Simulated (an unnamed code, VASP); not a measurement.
**Two plane-wave programs on HfC**

```
Hf C
1.0
     0.00000    2.52211    2.52211
     2.52211    0.00000    2.52211
     2.52211    2.52211    0.00000
Hf C
1 1
Cartesian
  0.0000 0.0000 0.0000
  1.2611 1.2611 1.3411
```

Alike in both runs: task single point; functional PBE; k mesh 12 × 12 × 12; occupations gaussian, width 0.05 eV; no spin polarisation.

|  | VASP | unnamed code |
| --- | --- | --- |
| version | VASP 6.6.1 | unnamed code |
| potentials or method | VASP PAW PBE potentials, release 64 (Hf_pv, C) | scalar-relativistic, plane waves, PAW |
| plane-wave cutoff (eV) | 520 | 420 |
| valence electrons in the cell | 14 | 30 |

|  | VASP | unnamed code | unnamed code less VASP |
| --- | --- | --- | --- |
| gap on the k mesh at the Fermi level (eV) | 0.25 | 0.24 | -0.007 |
| least direct gap on the mesh (eV) | 0.29 | 0.28 | -0.005 |
| pressure (GPa) | 0.1 | 0.5 | +0.35 |
| traceless stress, the component that is largest in VASP (GPa) | -4.21 | -4.18 | +0.026 |
| rms of the force components (eV/Å) | 0.564 | 0.560 | -0.0036 |

Atom by atom the forces differ by 0.004 eV/Å (rms over components). VASP's potentials hold 14 valence electrons a cell and the unnamed code's 30, so a difference there can come from the potentials and not from the codes.

Spin-orbit coupling is off throughout.

Cost of the runs:

- unnamed code: 16 s of wall time on 2 threads of an Arm Neoverse N1, started by `dft run input.yaml --threads 2 --pin off --max-ram 2662MiB --backend cpu --events-out ev --progress --plain --runs-dir out`.

Each time is that of a single run on a shared host, so it is rough. A run may also have computed things that aren't shown. The unnamed code was a development build.
